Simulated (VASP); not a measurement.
Set up this calculation in VASP 6.6.1, as the native input.

| Quantity | Value |
| --- | --- |
| Task | single point |
| Functional | PBE |
| Potentials or basis | VASP PAW PBE potentials, release 64 (Ta_pv, Al, O) |
| Cutoff | 600 eV |
| k mesh | 4 × 4 × 2 |
| Occupations | gaussian, width 0.15 eV |
| Spin | no spin polarisation |
| Dipole correction | no |
| Further INCAR settings | ALGO = Normal; EDIFF = 1e-06; NBANDS = 34 |

The structure of TaAl2O5 lies in POSCAR:

```
TaAl2O5
1.0
    3.5730600384      0.0000000000      0.0000000000
    0.0000000000      3.5730600384      0.0000000000
    0.0000000000      0.0000000000      8.1793440221
Ta Al O
1 2 5
Direct
    0.0000000000      0.0000000000      0.5000000000
    0.0000000000      0.0000000000      0.0000000000
    0.5000000000      0.5000000000      0.5000000000
    0.0000000000      0.5000000000      0.3620108186
    0.5000000000      0.0000000000      0.6379891814
    0.5000000000      0.0000000000      0.3620108186
    0.0000000000      0.5000000000      0.6379891814
    0.5000000000      0.5000000000      0.0000000000
```

The cell was generated, and may not be a known phase.

The input as run:

INCAR

```
SYSTEM = TaAl2O5
PREC     = Accurate       ! precision mode
ENCUT    = 600            ! plane-wave cutoff, eV
EDIFF    = 1E-6           ! SCF threshold, eV
ISMEAR   = 0              ! smearing method
SIGMA    = 0.15           ! smearing width, eV
LREAL    = .False.        ! projectors in reciprocal space
LASPH    = .True.         ! aspherical terms in the spheres
NELM     = 120            ! most SCF steps
ALGO     = Normal         ! electronic algorithm
ISIF     = 2              ! what is computed and relaxed
LWAVE    = .False.        ! write WAVECAR
LCHARG   = .False.        ! write CHGCAR
GGA      = PE             ! functional
NBANDS   = 34             ! bands
GGA_COMPAT= .False.
```

KPOINTS

```
Automatic mesh
0
Gamma
  4 4 2
  0 0 0
```

Potentials or basis: VASP PAW PBE potentials, release 64 (Ta_pv, Al, O).

Command:

```sh
$ cat potpaw_PBE.64/Ta_pv/POTCAR potpaw_PBE.64/Al/POTCAR potpaw_PBE.64/O/POTCAR > POTCAR
$ mpirun -np 1 vasp_std > vasp.out
```

Results of the run:

* Pressure: 0.5 GPa
* Largest force: 0.024 eV/Å
* Band gap on the k mesh: zero (an odd number of electrons rules out a gap without spin polarisation)

Caveat: the k points lie up to 0.44 Å⁻¹ apart, too coarse for converged energies and pressures of a metal; spin-orbit coupling is left out, which moves the levels of the heavy elements; an odd number of electrons without spin polarisation forces a metal; a magnetic or distorted state may lie lower.

Run time: 64 s on 1 thread of Intel Xeon 8481C, with other jobs on the host, peak memory 0.26 GiB.
